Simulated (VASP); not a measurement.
# Si (P1) in VASP: further runs, part 2 of 2

VASP 6.6.1.

## (3) Single point, LDA (atom 1 (Si) moved by (-0.150, +0.000) A along x and z)

Contents of INCAR:

```
PREC = Accurate ; ENCUT = 500
EDIFF = 1E-6 ; ISMEAR = 0
SIGMA = 0.03 ; LREAL = F
LASPH = T ; NELM = 120
ALGO = Normal ; ISIF = 2
LWAVE = F ; LCHARG = F
NBANDS = 16 ; GGA_COMPAT = F
```

Contents of KPOINTS:

```
Automatic mesh
0
Gamma
  12 12 6
```

Contents of POSCAR:

```
Si
1.0
    3.8019755419      0.0000000000      0.0000000000
   -1.9009877710      3.2926074038      0.0000000000
    0.0000000000      0.0000000000      6.2891200223
Si
4
Direct
    0.2938801600      0.6666666667      0.0630332891
    0.6666666667      0.3333333333      0.5630332891
    0.3333333333      0.6666666667      0.4369667109
    0.6666666667      0.3333333333      0.9369667109
```

Potentials or basis: VASP PAW LDA potentials, release 64 (Si).

On the command line:

```
> cat potpaw_LDA.64/Si/POTCAR > POTCAR
> mpirun -np 1 vasp_std > vasp.out
```

OUTCAR:

```text
PREC = Accurate
   ENCUT = 500
   EDIFF = 1E-6
   ISMEAR = 0
   LREAL = F
   LASPH = T
   NELM = 120
   ISIF = 2

 ion  position               nearest neighbor table
   1  0.294  0.667  0.063-   4 2.21   4 2.34   3 2.36   4 2.46
   2  0.667  0.333  0.563-   3 2.33   3 2.33   3 2.33   4 2.35
   3  0.333  0.667  0.437-   2 2.33   2 2.33   2 2.33   1 2.36
   4  0.667  0.333  0.937-   1 2.21   1 2.34   2 2.35   1 2.46

  LATTYP: Found a hexagonal cell.
 ALAT       =     3.8019755419
 C/A-ratio  =     1.6541716150

  Lattice vectors:

 A1 = (   3.8019755419,   0.0000000000,   0.0000000000)
 A2 = (  -1.9009877710,   3.2926074038,   0.0000000000)
 A3 = (   0.0000000000,   0.0000000000,   6.2891200223)

Analysis of symmetry for initial positions (statically):
=====================================================================
 Subroutine PRICEL returns:
 Original cell was already a primitive cell.

 Routine SETGRP: Setting up the symmetry group for a
 hexagonal supercell.

 Subroutine GETGRP returns: Found  1 space group operations
 (whereof  1 operations were pure point group operations)
 out of a pool of 24 trial point group operations.

The static configuration has the point symmetry C_1 .

Analysis of symmetry for dynamics (positions and initial velocities):
=====================================================================
 Subroutine PRICEL returns:
 Original cell was already a primitive cell.

 Routine SETGRP: Setting up the symmetry group for a
 hexagonal supercell.

 Subroutine GETGRP returns: Found  1 space group operations
 (whereof  1 operations were pure point group operations)
 out of a pool of 24 trial point group operations.

The dynamic configuration has the point symmetry C_1 .

 Subroutine INISYM returns: Found  1 space group operations
 (whereof  1 operations are pure point group operations),
 and found     1 'primitive' translations

----------------------------------------------------------------------------------------

                                     Primitive cell

  volume of cell :      78.7298

  direct lattice vectors                    reciprocal lattice vectors
     3.801975542  0.000000000  0.000000000     0.263021155  0.151855335  0.000000000
    -1.900987771  3.292607404  0.000000000     0.000000000  0.303710670  0.000000000
     0.000000000  0.000000000  6.289120022     0.000000000  0.000000000  0.159004757

  length of vectors
     3.801975542  3.801975542  6.289120022     0.303710670  0.303710670  0.159004757

  position of ions in fractional coordinates (direct lattice)
     0.293880160  0.666666667  0.063033289
     0.666666667  0.333333333  0.563033289
     0.333333333  0.666666667  0.436966711
     0.666666667  0.333333333  0.936966711

  ion indices of the primitive-cell ions
   primitive index   ion index
                 1           1
                 2           2
                 3           3
                 4           4

----------------------------------------------------------------------------------------

 KPOINTS: Automatic mesh

Automatic generation of k-mesh.
 Grid dimensions read from file:
 generate k-points for:   12   12    6

 Generating k-lattice:

  Cartesian coordinates                     Fractional coordinates (reciprocal lattice)
     0.021918430  0.012654611  0.000000000     0.083333333 -0.000000000  0.000000000
     0.000000000  0.025309222  0.000000000     0.000000000  0.083333333  0.000000000
     0.000000000  0.000000000  0.026500793     0.000000000  0.000000000  0.166666667

  Length of vectors
     0.025309222  0.025309222  0.026500793

  Shift w.r.t. Gamma in fractional coordinates (k-lattice)
     0.000000000  0.000000000  0.000000000

 Subroutine IBZKPT returns following result:
 ===========================================

 Found    436 irreducible k-points:

 Following reciprocal coordinates:
            Coordinates               Weight
  0.000000  0.000000  0.000000      1.000000
  0.083333 -0.000000  0.000000      2.000000
  0.000000  0.083333  0.000000      2.000000
 -0.083333  0.083333  0.000000      2.000000
  0.166667  0.000000  0.000000      2.000000
  0.000000  0.166667  0.000000      2.000000
[... 16 lines left out ...]
  0.166667  0.083333  0.000000      2.000000
 -0.083333  0.250000  0.000000      2.000000
 [... further k-points ...]
   k-points           NKPTS =    436   k-points in BZ     NKDIM =    436   number of bands    NBANDS=     16
   number of dos      NEDOS =    301   number of ions     NIONS =      4
   total plane-waves  NPLWV =  37632
   dimension x,y,z NGX =    28 NGY =   28 NGZ =   48
   dimension x,y,z NGXF=    56 NGYF=   56 NGZF=   96
   ions per type =               4
   NGX,Y,Z   is equivalent  to a cutoff of  12.24, 12.24, 12.69 a.u.
   NGXF,Y,Z  is equivalent  to a cutoff of  24.49, 24.49, 25.38 a.u.
 SYSTEM =  unknown system
   PREC   = accura    normal or accurate (medium, high low for compatibility)
   ISTART =      0    job   : 0-new  1-cont  2-samecut
   ICHARG =      2    charge: 1-file 2-atom 10-const
   ISPIN  =      1    spin polarized calculation?
   LNONCOLLINEAR =      F non collinear calculations
   LSORBIT =      F    spin-orbit coupling
   LASPH  =      T    aspherical Exc in radial PAW
   ENCUT  =  500.0 eV  36.75 Ry    6.06 a.u.   6.93  6.93 11.47*2*pi/ulx,y,z
   NELM   =    120;   NELMIN=  2; NELMDL= -5     # of ELM steps
   EDIFF  = 0.1E-05   stopping-criterion for ELM
   LREAL  =      F    real-space projection
[... 7 lines left out ...]
   TEBEG  =    0.0;   TEEND  =   0.0 temperature during run
   PSTRESS=    0.0 pullay stress
   NELECT =      16.0000    total number of electrons
   NUPDOWN=      -1.0000    fix difference up-down
   EMIN   =  10.00;   EMAX   =-10.00  energy-range for DOS
   EFERMI =   0.00;   METHOD = LEGACY
   ISMEAR =     0;   SIGMA  =   0.03  broadening in eV -4-tet -1-fermi 0-gaus
   EFERMI_NEDOS =   21; number of points for ismear=-14 and -15
   IALGO  =     38    algorithm
   IMIX   =      4    mixing-type and parameters
     AMIX     =   0.40;   BMIX     =  1.00
     AMIX_MAG =   1.60;   BMIX_MAG =  1.00
  volume/ion in A,a.u.               =      19.68       132.82
  Fermi-wavevector in a.u.,A,eV,Ry     =   0.962502  1.818866 12.604582  0.926411
  Thomas-Fermi vector in A             =   2.091967
   LORBIT       =      0    0 simple, 1 ext, 2 COOP (PROOUT), +10 PAW based schemes
   GGA     = CA    functional components
   LHFCALC =     F    Hartree Fock is set to
   AEXX    =    0.0000 exact exchange contribution
   IVDW    =     0    specifies the selected vdW correction
   LEPSILON=     F    determine dielectric tensor
   LRPA    =     F    only Hartree local field effects (RPA)
 non-spin polarized calculation
 Gauss-broadening in eV      SIGMA  =   0.03
  energy-cutoff  :      500.00
  volume of cell :       78.73
 maximum number of plane-waves:      2019
   NGX = 13   NGY = 13   NGZ = 23

 number of electron      15.9999998 magnetization

 Free energy of the ion-electron system (eV)
  ---------------------------------------------------
  ext. energy  EPLUGINS =         0.00000000
  ---------------------------------------------------
  free energy    TOTEN  =       -23.65247125 eV

  energy without entropy =      -23.65242986  energy(sigma->0) =      -23.65245055

 E-fermi :   6.4006     XC(G=0):  -9.6672

 val. band max:        6.3738666441   @ k =   0.0000   0.0000   0.1667
 cond. band min:       6.4309762349   @ k =   0.0000   0.5000   0.0000
 fundamental gap:      0.0571095907
 Fermi energy:         6.4005858079

 k-point     1 :       0.0000    0.0000    0.0000
  band No.  band energies     occupation
      1      -6.1575      2.00000
      2      -3.8265      2.00000
      3      -1.1447      2.00000
      4       4.3909      2.00000
      5       4.8739      2.00000
      6       5.7431      2.00000
[... 8 lines left out ...]
     15      10.6722      0.00000
     16      11.9638      0.00000
[... 419 lines left out ...]
 k-point    24 :      -0.0833    0.2500    0.0000
  band No.  band energies     occupation
      1      -5.5950      2.00000
      2      -3.2551      2.00000
      3      -0.9041      2.00000
      4       2.1545      2.00000
      5       3.3494      2.00000
      6       3.7855      2.00000
[... 8 lines left out ...]
     15      11.3359      0.00000
     16      11.9938      0.00000

 [... further k-points ...]

------------------------ aborting loop because EDIFF is reached ----------------------------------------

  FORCE on cell =-STRESS in cart. coord.  units (eV):
  Direction    XX          YY          ZZ          XY          YZ          ZX
  --------------------------------------------------------------------------------------
  -------------------------------------------------------------------------------------
  Total        0.4223177      0.2377401      0.0556567      1.2903305      0.2101945      1.0361195
  in kB        8.5943046      4.8380883      1.1326319     26.2586500      4.2775279     21.0853731
  external PRESSURE =       4.8550082 kB  Pullay stress =       0.0000000 kB

 VOLUME and BASIS-vectors are now :
 -----------------------------------------------------------------------------
  energy-cutoff  :      500.00
  volume of cell :       78.73
      direct lattice vectors                 reciprocal lattice vectors
     3.801975542  0.000000000  0.000000000     0.263021155  0.151855335  0.000000000
    -1.900987771  3.292607404  0.000000000     0.000000000  0.303710670  0.000000000
     0.000000000  0.000000000  6.289120022     0.000000000  0.000000000  0.159004757

 POSITION                                       TOTAL-FORCE (eV/Angst)
 -----------------------------------------------------------------------------------
     -0.15000      2.19507      0.39642         1.973427      0.323915      0.248320
      1.90099      1.09754      3.54098         0.026300      0.002916      0.007595
     -0.00000      2.19507      2.74814        -0.099469     -0.004623     -0.037281
      1.90099      1.09754      5.89270        -1.900258     -0.322207     -0.218635
 -----------------------------------------------------------------------------------
    total drift:                               -0.000023     -0.000012      0.000009

  FREE ENERGIE OF THE ION-ELECTRON SYSTEM (eV)
  ---------------------------------------------------
  free  energy   TOTEN  =       -23.6524712517 eV

  energy  without entropy=      -23.6524298568  energy(sigma->0) =      -23.65245055
```

OSZICAR:

```text
N       E                     dE             d eps       ncg     rms          rms(c)
DAV:   1     0.236137913446E+02    0.23614E+02   -0.58248E+03 13952   0.795E+02
DAV:   2    -0.223210849483E+02   -0.45935E+02   -0.41611E+02 19200   0.121E+02
DAV:   3    -0.241833513403E+02   -0.18623E+01   -0.18470E+01 18776   0.228E+01
DAV:   4    -0.242058693719E+02   -0.22518E-01   -0.22511E-01 17640   0.325E+00
DAV:   5    -0.242062788596E+02   -0.40949E-03   -0.40947E-03 19192   0.413E-01    0.728E+00
DAV:   6    -0.238229190209E+02    0.38336E+00   -0.15509E-01 16480   0.186E+00    0.435E+00
DAV:   7    -0.236524081070E+02    0.17051E+00   -0.29652E-01 17272   0.259E+00    0.327E-01
DAV:   8    -0.236524760467E+02   -0.67940E-04   -0.24560E-02 16920   0.840E-01    0.139E-01
DAV:   9    -0.236524610186E+02    0.15028E-04   -0.77321E-04 19448   0.157E-01    0.879E-02
DAV:  10    -0.236524711212E+02   -0.10103E-04   -0.11648E-04 17328   0.564E-02    0.164E-02
DAV:  11    -0.236524712517E+02   -0.13053E-06   -0.54542E-06 19184   0.144E-02
   1 F= -.23652471E+02 E0= -.23652451E+02  d E =-.413949E-04
```

Run time: 6.7 min. Hardware: 1 thread of Oxide Virtual Turin-like, shared host; peak memory 0.4 GiB.

What came out:

```
Free energy            : -23.6525 eV
Pressure               : 0.5 GPa
Largest force          : 2.015 eV/Å
Band gap on the k mesh : zero (bands 8 and 9 overlap by 0.22 eV)
```

Forces in eV/Å, atoms in the order of the input:
```
Si   1.973  0.324  0.248
Si   0.026  0.003  0.008
Si  -0.099 -0.005 -0.037
Si  -1.900 -0.322 -0.219
```

Levels at points of the mesh, in eV from the Fermi level:
```tsv
k point	band 4	band 5	band 6	band 7	band 8	band 9	band 10	band 11	band 12	band 13
(0.00, 0.00, 0.00)	-2.01	-1.53	-0.66	-0.36	0.17	0.79	1.49	1.94	2.11	3.38
(0.50, 0.00, 0.00)	-6.52	-4.88	-3.47	-3.22	-1.54	0.17	2.21	2.86	2.89	4.38
(0.00, 0.50, 0.00)	-6.24	-4.98	-3.36	-3.21	-1.63	0.03	2.02	2.68	2.87	4.24
(0.50, 0.50, 0.00)	-5.96	-5.06	-3.41	-3.12	-1.77	-0.05	1.95	2.46	2.84	4.09
(0.00, 0.00, 0.50)	-4.50	-1.60	-1.14	-1.13	-0.62	1.53	1.59	2.23	2.74	2.74
(0.50, 0.00, 0.50)	-7.55	-2.72	-2.69	-2.63	-2.40	0.50	0.64	1.22	1.51	5.44
(0.00, 0.50, 0.50)	-7.55	-2.94	-2.76	-2.61	-2.37	0.56	0.60	1.30	1.36	5.40
(0.50, 0.50, 0.50)	-7.12	-2.97	-2.77	-2.69	-2.63	0.53	0.67	1.21	1.52	5.36
```

Caveat: the cell differs from its parent crystal (atom 1 (Si) moved by (-0.150, +0.000) A along x and z); semilocal functionals underestimate gaps, and a narrow one can read as zero; forces of over 1 eV/Å act on the atoms, so gaps and moduli don't describe the material at rest.

## (4) Single point, LDA (atom 1 (Si) moved by (-0.150, +0.300) A along x and z)

Contents of INCAR:

```
  ALGO = Normal
  EDIFF = 1E-6
  ENCUT = 500
  GGA = CA
  GGA_COMPAT = F
  ISIF = 2
  ISMEAR = 0
  LASPH = T
  LCHARG = F
  LREAL = F
  LWAVE = F
  NBANDS = 16
  NELM = 120
  PREC = Accurate
  SIGMA = 0.03
```

Contents of KPOINTS:

```
k-points
0
Gamma
  12 12 6
```

Changes to POSCAR since step 3:

```diff
@@ -8,3 +8,3 @@
 Direct
-    0.2938801600      0.6666666667      0.0630332891
+    0.2938801600      0.6666666667      0.1107347162
     0.6666666667      0.3333333333      0.5630332891
```

On the command line:

```
> cat potpaw_LDA.64/Si/POTCAR > POTCAR
> mpirun -np 1 vasp_std > vasp.out
```

Wall time 7 min (1 thread of Oxide Virtual Turin-like, shared host); peak memory 0.4 GiB.

Results (log left out):

```yaml
Free_energy: -22.8808 eV
Pressure: 2.5 GPa
Largest_force: 6.173 eV/Å
Band_gap_on_the_k_mesh: zero (bands 8 and 9 overlap by 0.80 eV)
```

Forces in eV/Å, atoms in the order of the input:
```
Si   0.759  0.207 -6.123
Si   0.057  0.001  0.442
Si   0.184 -0.005  4.093
Si  -1.000 -0.203  1.587
```

Stress tensor (GPa, compression positive):
```
-2.41  1.24  2.73
 1.24 -2.72  0.31
 2.73  0.31 12.60
```

Levels at points of the mesh, in eV from the Fermi level:
```tsv
k point	band 5	band 6	band 7	band 8	band 9	band 10	band 11	band 12
(0.00, 0.00, 0.00)	-1.83	-1.49	0.00	0.62	0.81	1.23	1.52	2.30
(0.50, 0.00, 0.00)	-5.34	-3.95	-3.45	-1.10	0.07	2.07	2.12	2.43
(0.00, 0.50, 0.00)	-5.33	-3.83	-3.46	-1.20	-0.01	1.94	1.98	2.34
(0.50, 0.50, 0.00)	-5.20	-3.68	-3.51	-1.35	-0.05	1.73	2.02	2.18
(0.00, 0.00, 0.50)	-1.70	-1.62	-0.85	-0.17	1.13	2.16	2.23	2.33
(0.50, 0.00, 0.50)	-3.30	-3.15	-2.77	-1.91	-0.03	0.46	1.05	2.07
(0.00, 0.50, 0.50)	-3.43	-3.16	-2.80	-1.95	0.03	0.50	1.08	1.88
(0.50, 0.50, 0.50)	-3.46	-3.18	-2.83	-2.16	0.08	0.56	1.12	1.83
```

Caveat: the cell differs from its parent crystal (atom 1 (Si) moved by (-0.150, +0.300) A along x and z); the stress differs along the axes, from -3 to 13 GPa; semilocal functionals underestimate gaps, and a narrow one can read as zero; forces of over 1 eV/Å act on the atoms, so gaps and moduli don't describe the material at rest.

## (5) Overview

```csv
cell,gap on the mesh (eV),pressure (GPa),largest force (eV/Å)
"as given, atomic positions A",none,2.2,4.03
"as given, atomic positions B",none,0.5,2.02
"as given, atomic positions C",none,2.5,6.17
```

Alike in all rows: task single point; level LDA; potentials or basis VASP PAW LDA potentials, release 64 (Si); no spin polarisation; k mesh 12 × 12 × 6; cutoff (eV) 500; smearing gaussian 0.03 eV.

Caveats: semilocal functionals underestimate gaps, and a narrow one can read as zero; forces of over 1 eV/Å act on the atoms, so gaps and moduli don't describe the material at rest; the stress differs along the axes, from -3 to 5 GPa (at least some runs); the stress differs along the axes, from -3 to 13 GPa (at least some runs).

Absolute energies hang on the potentials; compare differences alone.

The gap in the log of VASP goes by the Fermi energy; the results here count the filled bands.